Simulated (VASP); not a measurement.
# BiW (zincblende type) (F-43m) in VASP: notebook

The runs below take BiW (zincblende type) through single point, with PBE.

Everything below comes from runs of VASP 6.6.1. Logs are shortened: lines on timing, memory, paths and dates and some standing lists are left out, and cuts for length are marked.

## (1) The cell of the first run

It takes space group F-43m (No. 216, cubic). The conventional cell has a = 5.770 Å, b = 5.770 Å, c = 5.770 Å, α = 90.00°, β = 90.00°, γ = 90.00°. W (site symmetry -43m) has 4 Bi at 2.50 Å within 3.3 Å. Within 3.3 Å of Bi (site symmetry -43m) lie 4 W at 2.50 Å.

## (2) Single point, PBE

INCAR

```
SYSTEM = BiW
ALGO = Normal
EDIFF = 1E-6
ENCUT = 520
GGA = PE
ISIF = 2
ISMEAR = -1
LASPH = .TRUE.
LCHARG = .FALSE.
LREAL = .FALSE.
LWAVE = .FALSE.
NBANDS = 22
NELM = 100
PREC = Accurate
SIGMA = 0.1
```

KPOINTS

```
k-points
0
G
  12 12 12
  0 0 0
```

POSCAR

```
BiW
1.0
    0.0000000000      2.8848320384      2.8848320384
    2.8848320384      0.0000000000      2.8848320384
    2.8848320384      2.8848320384      0.0000000000
W Bi
1 1
Direct
    0.0000000000      0.0000000000      0.0000000000
    0.2500000000      0.2500000000      0.2500000000
```

Potentials or basis: VASP PAW PBE potentials, release 64 (W_sv, Bi_d).

Run with:

```
cat potpaw_PBE.64/W_sv/POTCAR potpaw_PBE.64/Bi_d/POTCAR > POTCAR
mpirun -np 1 vasp_std > vasp.out
```

OUTCAR:

```text
SYSTEM = BiW
   EDIFF = 1E-6
   ENCUT = 520
   GGA = PE
   ISIF = 2
   ISMEAR = -1
   LASPH = .TRUE.
   LREAL = .FALSE.
   NELM = 100
   PREC = Accurate

 ion  position               nearest neighbor table
   1  0.000  0.000  0.000-   2 2.50   2 2.50   2 2.50   2 2.50
   2  0.250  0.250  0.250-   1 2.50   1 2.50   1 2.50   1 2.50

  LATTYP: Found a face centered cubic cell.
 ALAT       =     5.7696640768

  Lattice vectors:

 A1 = (   0.0000000000,   2.8848320384,   2.8848320384)
 A2 = (   2.8848320384,   0.0000000000,   2.8848320384)
 A3 = (   2.8848320384,   2.8848320384,   0.0000000000)

Analysis of symmetry for initial positions (statically):
=====================================================================
 Subroutine PRICEL returns:
 Original cell was already a primitive cell.

 Routine SETGRP: Setting up the symmetry group for a
 face centered cubic supercell.

 Subroutine GETGRP returns: Found 24 space group operations
 (whereof 24 operations were pure point group operations)
 out of a pool of 48 trial point group operations.

The static configuration has the point symmetry T_d .

Analysis of symmetry for dynamics (positions and initial velocities):
=====================================================================
 Subroutine PRICEL returns:
 Original cell was already a primitive cell.

 Routine SETGRP: Setting up the symmetry group for a
 face centered cubic supercell.

 Subroutine GETGRP returns: Found 24 space group operations
 (whereof 24 operations were pure point group operations)
 out of a pool of 48 trial point group operations.

The dynamic configuration has the point symmetry T_d .

 Subroutine INISYM returns: Found 24 space group operations
 (whereof 24 operations are pure point group operations),
 and found     1 'primitive' translations

----------------------------------------------------------------------------------------

                                     Primitive cell

  volume of cell :      48.0166

  direct lattice vectors                    reciprocal lattice vectors
     0.000000000  2.884832038  2.884832038    -0.173320316  0.173320316  0.173320316
     2.884832038  0.000000000  2.884832038     0.173320316 -0.173320316  0.173320316
     2.884832038  2.884832038  0.000000000     0.173320316  0.173320316 -0.173320316

  length of vectors
     4.079768594  4.079768594  4.079768594     0.300199593  0.300199593  0.300199593

  position of ions in fractional coordinates (direct lattice)
     0.000000000  0.000000000  0.000000000
     0.250000000  0.250000000  0.250000000

  ion indices of the primitive-cell ions
   primitive index   ion index
                 1           1
                 2           2

----------------------------------------------------------------------------------------

 KPOINTS: k-points

Automatic generation of k-mesh.
 Grid dimensions read from file:
 generate k-points for:   12   12   12

 Generating k-lattice:

  Cartesian coordinates                     Fractional coordinates (reciprocal lattice)
    -0.014443360  0.014443360  0.014443360     0.083333333  0.000000000  0.000000000
     0.014443360 -0.014443360  0.014443360     0.000000000  0.083333333  0.000000000
     0.014443360  0.014443360 -0.014443360     0.000000000  0.000000000  0.083333333

  Length of vectors
     0.025016633  0.025016633  0.025016633

  Shift w.r.t. Gamma in fractional coordinates (k-lattice)
     0.000000000  0.000000000  0.000000000

 Subroutine IBZKPT returns following result:
 ===========================================

 Found     72 irreducible k-points:

 Following reciprocal coordinates:
            Coordinates               Weight
  0.000000  0.000000  0.000000      1.000000
  0.083333  0.000000  0.000000      8.000000
  0.166667  0.000000  0.000000      8.000000
  0.250000  0.000000  0.000000      8.000000
  0.333333  0.000000  0.000000      8.000000
  0.416667  0.000000  0.000000      8.000000
[... 16 lines left out ...]
  0.500000  0.166667  0.000000     24.000000
 -0.416667  0.166667  0.000000     24.000000
 [... further k-points ...]
   k-points           NKPTS =     72   k-points in BZ     NKDIM =     72   number of bands    NBANDS=     22
   number of dos      NEDOS =    301   number of ions     NIONS =      2
   total plane-waves  NPLWV =  27000
   dimension x,y,z NGX =    30 NGY =   30 NGZ =   30
   dimension x,y,z NGXF=    60 NGYF=   60 NGZF=   60
   ions per type =               1   1
   NGX,Y,Z   is equivalent  to a cutoff of  12.22, 12.22, 12.22 a.u.
   NGXF,Y,Z  is equivalent  to a cutoff of  24.45, 24.45, 24.45 a.u.
 SYSTEM =  BiW
   PREC   = accura    normal or accurate (medium, high low for compatibility)
   ISTART =      0    job   : 0-new  1-cont  2-samecut
   ICHARG =      2    charge: 1-file 2-atom 10-const
   ISPIN  =      1    spin polarized calculation?
   LNONCOLLINEAR =      F non collinear calculations
   LSORBIT =      F    spin-orbit coupling
   LASPH  =      T    aspherical Exc in radial PAW
   ENCUT  =  520.0 eV  38.22 Ry    6.18 a.u.   7.59  7.59  7.59*2*pi/ulx,y,z
   NELM   =    100;   NELMIN=  2; NELMDL= -5     # of ELM steps
   EDIFF  = 0.1E-05   stopping-criterion for ELM
   LREAL  =      F    real-space projection
   EDIFFG = 0.1E-04   stopping-criterion for IOM
   NSW    =      0    number of steps for IOM
   IBRION =     -1    ionic relax: 0-MD 1-quasi-New 2-CG
   NFREE  =      0    steps in history (QN), initial steepest desc. (CG)
   ISIF   =      2    stress and relaxation
   ISYM   =      2    0-nonsym 1-usesym 2-fastsym
   POTIM  = 0.5000    time-step for ionic-motion
   TEBEG  =    0.0;   TEEND  =   0.0 temperature during run
   PSTRESS=    0.0 pullay stress
   NELECT =      29.0000    total number of electrons
   NUPDOWN=      -1.0000    fix difference up-down
   EMIN   =  10.00;   EMAX   =-10.00  energy-range for DOS
   EFERMI =   0.00;   METHOD = LEGACY
   ISMEAR =    -1;   SIGMA  =   0.10  broadening in eV -4-tet -1-fermi 0-gaus
   EFERMI_NEDOS =   21; number of points for ismear=-14 and -15
   IALGO  =     38    algorithm
   IMIX   =      4    mixing-type and parameters
     AMIX     =   0.40;   BMIX     =  1.00
     AMIX_MAG =   1.60;   BMIX_MAG =  1.00
  volume/ion in A,a.u.               =      24.01       162.02
  Fermi-wavevector in a.u.,A,eV,Ry     =   1.383812  2.615025 26.054266  1.914935
  Thomas-Fermi vector in A             =   2.508375
   LORBIT       =      0    0 simple, 1 ext, 2 COOP (PROOUT), +10 PAW based schemes
   GGA     = PE    functional components
   LHFCALC =     F    Hartree Fock is set to
   AEXX    =    0.0000 exact exchange contribution
   IVDW    =     0    specifies the selected vdW correction
   LEPSILON=     F    determine dielectric tensor
   LRPA    =     F    only Hartree local field effects (RPA)
 non-spin polarized calculation
  energy-cutoff  :      520.00
  volume of cell :       48.02
 maximum number of plane-waves:      1308
   NGX = 15   NGY = 15   NGZ = 15

 number of electron      28.9999999 magnetization

 Free energy of the ion-electron system (eV)
  ---------------------------------------------------
  ext. energy  EPLUGINS =         0.00000000
  ---------------------------------------------------
  free energy    TOTEN  =       -10.97330254 eV

  energy without entropy =      -10.81730116  energy(sigma->0) =      -10.89530185

 E-fermi :   8.4073     XC(G=0): -11.0790

 val. band max:        8.4036202822   @ k =   0.4167   0.4167   0.0000
 cond. band min:       8.4080959357   @ k =  -0.4167   0.4167   0.0000
 fundamental gap:      0.0044756536
 Fermi energy:         8.4072720369

 k-point     1 :       0.0000    0.0000    0.0000
  band No.  band energies     occupation
      1     -65.1745      2.00000
      2     -29.6035      2.00000
      3     -29.6035      2.00000
      4     -29.6035      2.00000
      5     -14.3106      2.00000
      6     -14.3106      2.00000
[... 14 lines left out ...]
     21      16.7227      0.00000
     22      16.7227      0.00000

 k-point     2 :       0.0833    0.0000    0.0000
  band No.  band energies     occupation
      1     -65.1745      2.00000
      2     -29.6047      2.00000
      3     -29.6035      2.00000
      4     -29.6035      2.00000
      5     -14.3167      2.00000
      6     -14.3150      2.00000
[... 14 lines left out ...]
     21      16.7139      0.00000
     22      16.7139      0.00000

 k-point     3 :       0.1667    0.0000    0.0000
  band No.  band energies     occupation
      1     -65.1744      2.00000
      2     -29.6078      2.00000
      3     -29.6033      2.00000
      4     -29.6033      2.00000
      5     -14.3334      2.00000
      6     -14.3226      2.00000
[... 14 lines left out ...]
     21      16.9760      0.00000
     22      16.9760      0.00000

 k-point     4 :       0.2500    0.0000    0.0000
  band No.  band energies     occupation
      1     -65.1742      2.00000
      2     -29.6119      2.00000
      3     -29.6030      2.00000
      4     -29.6030      2.00000
      5     -14.3562      2.00000
      6     -14.3285      2.00000
[... 14 lines left out ...]
     21      17.5426      0.00000
     22      17.5426      0.00000

 k-point     5 :       0.3333    0.0000    0.0000
  band No.  band energies     occupation
      1     -65.1740      2.00000
      2     -29.6161      2.00000
      3     -29.6027      2.00000
      4     -29.6027      2.00000
      5     -14.3791      2.00000
      6     -14.3314      2.00000
[... 417 lines left out ...]
 k-point    22 :       0.4167    0.1667    0.0000
  band No.  band energies     occupation
      1     -65.1738      2.00000
      2     -29.6174      2.00000
      3     -29.6044      2.00000
      4     -29.6025      2.00000
      5     -14.3878      2.00000
      6     -14.3504      2.00000
[... 14 lines left out ...]
     21      18.1423      0.00000
     22      18.8838      0.00000

 k-point    23 :       0.5000    0.1667    0.0000
  band No.  band energies     occupation
      1     -65.1737      2.00000
      2     -29.6186      2.00000
      3     -29.6052      2.00000
      4     -29.6023      2.00000
      5     -14.3959      2.00000
      6     -14.3534      2.00000
[... 14 lines left out ...]
     21      19.0322      0.00000
     22      19.0678      0.00000

 k-point    24 :      -0.4167    0.1667    0.0000
  band No.  band energies     occupation
      1     -65.1737      2.00000
      2     -29.6184      2.00000
      3     -29.6057      2.00000
      4     -29.6023      2.00000
      5     -14.3964      2.00000
      6     -14.3515      2.00000
[... 14 lines left out ...]
     21      19.0622      0.00000
     22      19.6903      0.00000

 [... further k-points ...]
[... 5 lines left out ...]
  --------------------------------------------------------------------------------------
  -------------------------------------------------------------------------------------
  Total       11.4738061     11.4738061     11.4738061      0.0000000      0.0000000     -0.0000000
  in kB      382.8480978    382.8480978    382.8480978      0.0000000      0.0000000     -0.0000000
  external PRESSURE =     382.8480978 kB  Pullay stress =       0.0000000 kB

 VOLUME and BASIS-vectors are now :
 -----------------------------------------------------------------------------
  energy-cutoff  :      520.00
  volume of cell :       48.02
      direct lattice vectors                 reciprocal lattice vectors
     0.000000000  2.884832038  2.884832038    -0.173320316  0.173320316  0.173320316
     2.884832038  0.000000000  2.884832038     0.173320316 -0.173320316  0.173320316
     2.884832038  2.884832038  0.000000000     0.173320316  0.173320316 -0.173320316

 POSITION                                       TOTAL-FORCE (eV/Angst)
 -----------------------------------------------------------------------------------
      0.00000      0.00000      0.00000        -0.000000     -0.000000     -0.000000
      1.44242      1.44242      1.44242         0.000000      0.000000      0.000000
 -----------------------------------------------------------------------------------
    total drift:                               -0.000000     -0.000000     -0.000001

  FREE ENERGIE OF THE ION-ELECTRON SYSTEM (eV)
  ---------------------------------------------------
  free  energy   TOTEN  =       -10.9733025422 eV

  energy  without entropy=      -10.8173011555  energy(sigma->0) =      -10.89530185
```

Wall time 52 s (1 thread of Intel Xeon Platinum 8259CL at 2.50GHz (Skylake/Cascade Lake), shared host); peak memory 0.22 GiB.

What came out:

* Free energy: -10.9733 eV
* Pressure: 38.3 GPa
* Band gap on the k mesh: zero (an odd number of electrons rules out a gap without spin polarisation)

Caveat: the cell stands under pressure; spin-orbit coupling is left out, which moves the levels of the heavy elements.

## (3) Single point, PBE

INCAR

```
PREC     = Accurate       # precision mode
ENCUT    = 520            # plane-wave cutoff, eV
EDIFF    = 1E-6           # SCF threshold, eV
ISMEAR   = -1             # smearing method
SIGMA    = 0.1            # smearing width, eV
LREAL    = False          # projectors in reciprocal space
LASPH    = True           # aspherical terms in the spheres
NELM     = 80             # most SCF steps
ALGO     = Normal         # electronic algorithm
ISIF     = 2              # what is computed and relaxed
LWAVE    = False          # write WAVECAR
LCHARG   = True           # write CHGCAR
GGA      = PE             # functional
LELF     = True           # ELF
LVHAR    = True         
NBANDS   = 22             # bands
```

KPOINTS

```
Automatic mesh
0
Gamma
  12 12 12
```

POSCAR

```
BiW
1.0
    0.0000000000      2.8844976057      2.8844976057
    2.8844976057      0.0000000000      2.8844976057
    2.8844976057      2.8844976057      0.0000000000
W Bi
1 1
Direct
    0.0000000000      0.0000000000      0.0000000000
    0.2500000000      0.2500000000      0.2500000000
```

Potentials or basis: VASP PAW PBE potentials, release 64 (W_sv, Bi_d).

Run with:

```
cat potpaw_PBE.64/W_sv/POTCAR potpaw_PBE.64/Bi_d/POTCAR > POTCAR
mpirun -np 1 vasp_std > vasp.out
```

Run time: 50 s. Hardware: 1 thread of Intel Xeon Platinum 8259CL at 2.50GHz (Skylake/Cascade Lake), shared host; peak memory 0.22 GiB.

Results (log left out):

```
Free energy            : -10.9693 eV
Pressure               : 38.4 GPa
Band gap on the k mesh : zero (an odd number of electrons rules out a gap without spin polarisation)
```

Levels at points of the mesh, in eV from the Fermi level:
```
           k point  band 10  band 11  band 12  band 13  band 14  band 15  band 16  band 17  band 18  band 19
(0.00, 0.00, 0.00)   -13.09    -3.37    -3.37    -3.37    -0.13    -0.13     3.00     7.15     7.15     7.15
(0.50, 0.00, 0.00)   -11.71    -5.05    -2.96    -2.96     0.08     0.08     0.13     3.95     3.95     4.54
(0.50, 0.50, 0.00)   -11.18    -5.60    -1.72    -1.72    -1.36     0.01     0.23     1.05     1.05     7.30
```

Caveat: the cell stands under pressure; spin-orbit coupling is left out, which moves the levels of the heavy elements.
